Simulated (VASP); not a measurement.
# Rh (Fm-3m) in VASP: settings compared, part 2 of 2

VASP 6.6.1. The steps go on from the part before.

### Step 3. Single point, r2SCAN

This run uses another cell than the first one, of 13.50 Å³/atom, 0.988 times its volume.

File POSCAR:

```
Rh
1.0
    0.0000000000      1.8899900488      1.8899900488
    1.8899900488      0.0000000000      1.8899900488
    1.8899900488      1.8899900488      0.0000000000
Rh
1
Direct
    0.0000000000      0.0000000000      0.0000000000
```

File INCAR.step1:

```
SYSTEM = Rh
PREC = Accurate ; ENCUT = 580
ISMEAR = 0 ; SIGMA = 0.1
LREAL = .FALSE. ; LASPH = .TRUE.
NELM = 120 ; NBANDS = 14
GGA = PE ; ALGO = Normal
EDIFF = 1E-5 ; LWAVE = .TRUE.
LCHARG = .FALSE. ; GGA_COMPAT = .FALSE.
```

File INCAR.step2:

```
SYSTEM = Rh
PREC = Accurate ; ENCUT = 580
EDIFF = 1E-6 ; ISMEAR = 0
SIGMA = 0.1 ; LREAL = .FALSE.
LASPH = .TRUE. ; NELM = 120
ALGO = Normal ; ISIF = 2
LWAVE = .FALSE. ; LCHARG = .TRUE.
METAGGA = R2SCAN ; LMIXTAU = .TRUE.
LELF = .TRUE. ; LVHAR = .TRUE.
NBANDS = 14 ; ISTART = 1
GGA_COMPAT = .FALSE.
```

File KPOINTS:

```
Automatic mesh
0
G
  18 18 18
  0 0 0
```

Potentials or basis: VASP PAW PBE potentials, release 64 (Rh_sv_GW).

Run with:

```console
$ cat potpaw_PBE.64/Rh_sv_GW/POTCAR > POTCAR
$ cp INCAR.step1 INCAR
$ mpirun -np 1 vasp_std > vasp.out
$ cp INCAR.step2 INCAR
$ mpirun -np 1 vasp_std > vasp.out
```

OUTCAR:

```text
SYSTEM = Rh
   PREC = Accurate
   ENCUT = 580
   EDIFF = 1E-6
   ISMEAR = 0
   LREAL = .FALSE.
   LASPH = .TRUE.
   NELM = 120
   ISIF = 2
   METAGGA = R2SCAN
   ISTART = 1

 ion  position               nearest neighbor table
   1  0.000  0.000  0.000-

  LATTYP: Found a face centered cubic cell.
 ALAT       =     3.7799800976

  Lattice vectors:

 A1 = (   0.0000000000,   1.8899900488,   1.8899900488)
 A2 = (   1.8899900488,   0.0000000000,   1.8899900488)
 A3 = (   1.8899900488,   1.8899900488,   0.0000000000)

Analysis of symmetry for initial positions (statically):
=====================================================================
 Subroutine PRICEL returns:
 Original cell was already a primitive cell.

 Routine SETGRP: Setting up the symmetry group for a
 face centered cubic supercell.

 Subroutine GETGRP returns: Found 48 space group operations
 (whereof 48 operations were pure point group operations)
 out of a pool of 48 trial point group operations.

The static configuration has the point symmetry O_h .

Analysis of symmetry for dynamics (positions and initial velocities):
=====================================================================
 Subroutine PRICEL returns:
 Original cell was already a primitive cell.

 Routine SETGRP: Setting up the symmetry group for a
 face centered cubic supercell.

 Subroutine GETGRP returns: Found 48 space group operations
 (whereof 48 operations were pure point group operations)
 out of a pool of 48 trial point group operations.

The dynamic configuration has the point symmetry O_h .

 Subroutine INISYM returns: Found 48 space group operations
 (whereof 48 operations are pure point group operations),
 and found     1 'primitive' translations

----------------------------------------------------------------------------------------

                                     Primitive cell

  volume of cell :      13.5023

  direct lattice vectors                    reciprocal lattice vectors
     0.000000000  1.889990049  1.889990049    -0.264551657  0.264551657  0.264551657
     1.889990049  0.000000000  1.889990049     0.264551657 -0.264551657  0.264551657
     1.889990049  1.889990049  0.000000000     0.264551657  0.264551657 -0.264551657

  length of vectors
     2.672849560  2.672849560  2.672849560     0.458216912  0.458216912  0.458216912

  position of ions in fractional coordinates (direct lattice)
     0.000000000  0.000000000  0.000000000

  ion indices of the primitive-cell ions
   primitive index   ion index
                 1           1

----------------------------------------------------------------------------------------

 KPOINTS: Automatic mesh

Automatic generation of k-mesh.
 Grid dimensions read from file:
 generate k-points for:   18   18   18

 Generating k-lattice:

  Cartesian coordinates                     Fractional coordinates (reciprocal lattice)
    -0.014697314  0.014697314  0.014697314     0.055555556  0.000000000  0.000000000
     0.014697314 -0.014697314  0.014697314     0.000000000  0.055555556  0.000000000
     0.014697314  0.014697314 -0.014697314     0.000000000  0.000000000  0.055555556

  Length of vectors
     0.025456495  0.025456495  0.025456495

  Shift w.r.t. Gamma in fractional coordinates (k-lattice)
     0.000000000  0.000000000  0.000000000

 Subroutine IBZKPT returns following result:
 ===========================================

 Found    195 irreducible k-points:

 Following reciprocal coordinates:
            Coordinates               Weight
  0.000000  0.000000  0.000000      1.000000
  0.055556  0.000000  0.000000      8.000000
  0.111111  0.000000  0.000000      8.000000
  0.166667  0.000000  0.000000      8.000000
  0.222222  0.000000  0.000000      8.000000
  0.277778  0.000000  0.000000      8.000000
[... 16 lines left out ...]
 -0.277778  0.055556  0.000000     24.000000
 -0.222222  0.055556  0.000000     24.000000
 [... further k-points ...]
   k-points           NKPTS =    195   k-points in BZ     NKDIM =    195   number of bands    NBANDS=     14
   number of dos      NEDOS =    301   number of ions     NIONS =      1
   total plane-waves  NPLWV =  13824
   dimension x,y,z NGX =    24 NGY =   24 NGZ =   24
   dimension x,y,z NGXF=    48 NGYF=   48 NGZF=   48
   ions per type =               1
   NGX,Y,Z   is equivalent  to a cutoff of  14.93, 14.93, 14.93 a.u.
   NGXF,Y,Z  is equivalent  to a cutoff of  29.86, 29.86, 29.86 a.u.
 SYSTEM =  Rh
   PREC   = accura    normal or accurate (medium, high low for compatibility)
   ISTART =      1    job   : 0-new  1-cont  2-samecut
   ICHARG =      0    charge: 1-file 2-atom 10-const
   ISPIN  =      1    spin polarized calculation?
   LNONCOLLINEAR =      F non collinear calculations
   LSORBIT =      F    spin-orbit coupling
   LASPH  =      T    aspherical Exc in radial PAW
   ENCUT  =  580.0 eV  42.63 Ry    6.53 a.u.   5.25  5.25  5.25*2*pi/ulx,y,z
   NELM   =    120;   NELMIN=  2; NELMDL=  0     # of ELM steps
   EDIFF  = 0.1E-05   stopping-criterion for ELM
   LREAL  =      F    real-space projection
   EDIFFG = 0.1E-04   stopping-criterion for IOM
   NSW    =      0    number of steps for IOM
   IBRION =     -1    ionic relax: 0-MD 1-quasi-New 2-CG
   NFREE  =      0    steps in history (QN), initial steepest desc. (CG)
   ISIF   =      2    stress and relaxation
   ISYM   =      2    0-nonsym 1-usesym 2-fastsym
   POTIM  = 0.5000    time-step for ionic-motion
   TEBEG  =    0.0;   TEEND  =   0.0 temperature during run
   PSTRESS=    0.0 pullay stress
   NELECT =      17.0000    total number of electrons
   NUPDOWN=      -1.0000    fix difference up-down
   EMIN   =  10.00;   EMAX   =-10.00  energy-range for DOS
   EFERMI =   0.00;   METHOD = LEGACY
   ISMEAR =     0;   SIGMA  =   0.10  broadening in eV -4-tet -1-fermi 0-gaus
   EFERMI_NEDOS =   21; number of points for ismear=-14 and -15
   IALGO  =     38    algorithm
   IMIX   =      4    mixing-type and parameters
     AMIX     =   0.40;   BMIX     =  1.00
     AMIX_MAG =   1.60;   BMIX_MAG =  1.00
  volume/ion in A,a.u.               =      13.50        91.12
  Fermi-wavevector in a.u.,A,eV,Ry     =   1.767753  3.340569 42.517543  3.124951
  Thomas-Fermi vector in A             =   2.835076
   LORBIT       =      0    0 simple, 1 ext, 2 COOP (PROOUT), +10 PAW based schemes
   METAGGA = R2SCAN    functional components
   LHFCALC =     F    Hartree Fock is set to
   AEXX    =    0.0000 exact exchange contribution
   IVDW    =     0    specifies the selected vdW correction
   LEPSILON=     F    determine dielectric tensor
   LRPA    =     F    only Hartree local field effects (RPA)
 non-spin polarized calculation
 Gauss-broadening in eV      SIGMA  =   0.10
  energy-cutoff  :      580.00
  volume of cell :       13.50
 maximum number of plane-waves:       444
 NGX is ok and might be reduce to    24
   NGX = 11   NGY = 11   NGZ = 11

 number of electron      17.0000003 magnetization

 Free energy of the ion-electron system (eV)
  ---------------------------------------------------
  ext. energy  EPLUGINS =         0.00000000
  ---------------------------------------------------
  free energy    TOTEN  =       -23.28101674 eV

  energy without entropy =      -23.27441872  energy(sigma->0) =      -23.27771773

 E-fermi :  11.0048     XC(G=0): -15.4113

 val. band max:       11.0034745438   @ k =   0.5000   0.2222   0.1111
 cond. band min:      11.0187317925   @ k =   0.5000   0.3889   0.0000
 fundamental gap:      0.0152572488
 Fermi energy:        11.0047732667

 k-point     1 :       0.0000    0.0000    0.0000
  band No.  band energies     occupation
      1     -70.2347      2.00000
      2     -36.8368      2.00000
      3     -36.8368      2.00000
      4     -36.8368      2.00000
      5       2.7119      2.00000
      6       7.7417      2.00000
      7       7.7417      2.00000
      8       7.7417      2.00000
      9       9.8975      2.00000
     10       9.8975      2.00000
     11      27.4443      0.00000
     12      33.1929      0.00000
     13      33.1929      0.00000
     14      33.1929      0.00000
[... 375 lines left out ...]
 k-point    24 :      -0.2222    0.0556    0.0000
  band No.  band energies     occupation
      1     -70.1698      2.00000
      2     -37.2384      2.00000
      3     -36.9188      2.00000
      4     -36.8825      2.00000
      5       4.6081      2.00000
      6       7.4004      2.00000
      7       8.1423      2.00000
      8       8.1958      2.00000
      9       9.7118      2.00000
     10      10.4431      2.00000
     11      27.2900      0.00000
     12      29.3279      0.00000
     13      34.9584      0.00000
     14      36.8040      0.00000

 [... further k-points ...]

------------------------ aborting loop because EDIFF is reached ----------------------------------------

  FORCE on cell =-STRESS in cart. coord.  units (eV):
  Direction    XX          YY          ZZ          XY          YZ          ZX
  --------------------------------------------------------------------------------------
  -------------------------------------------------------------------------------------
  Total        0.2522507      0.2522507      0.2522507     -0.0000000      0.0000000     -0.0000000
  in kB       29.9319090     29.9319090     29.9319090     -0.0000000      0.0000000     -0.0000000
  external PRESSURE =      29.9319090 kB  Pullay stress =       0.0000000 kB

 VOLUME and BASIS-vectors are now :
 -----------------------------------------------------------------------------
  energy-cutoff  :      580.00
  volume of cell :       13.50
      direct lattice vectors                 reciprocal lattice vectors
     0.000000000  1.889990049  1.889990049    -0.264551657  0.264551657  0.264551657
     1.889990049  0.000000000  1.889990049     0.264551657 -0.264551657  0.264551657
     1.889990049  1.889990049  0.000000000     0.264551657  0.264551657 -0.264551657

 POSITION                                       TOTAL-FORCE (eV/Angst)
 -----------------------------------------------------------------------------------
      0.00000      0.00000      0.00000        -0.000000     -0.000000     -0.000000
 -----------------------------------------------------------------------------------
    total drift:                                0.000000      0.000000     -0.000000

  FREE ENERGIE OF THE ION-ELECTRON SYSTEM (eV)
  ---------------------------------------------------
  free  energy   TOTEN  =       -23.2810167432 eV

  energy  without entropy=      -23.2744187195  energy(sigma->0) =      -23.27771773
```

Wall time 59 s (1 thread of Intel Xeon 6975P-C (Granite Rapids), shared host); peak memory 0.19 GiB.

What came out:

| Quantity | Value |
| --- | --- |
| Free energy | -23.2810 eV |
| Pressure | 3.0 GPa |

Caveat: the PAW data sets were made with another functional, which shifts forces and pressure a little.
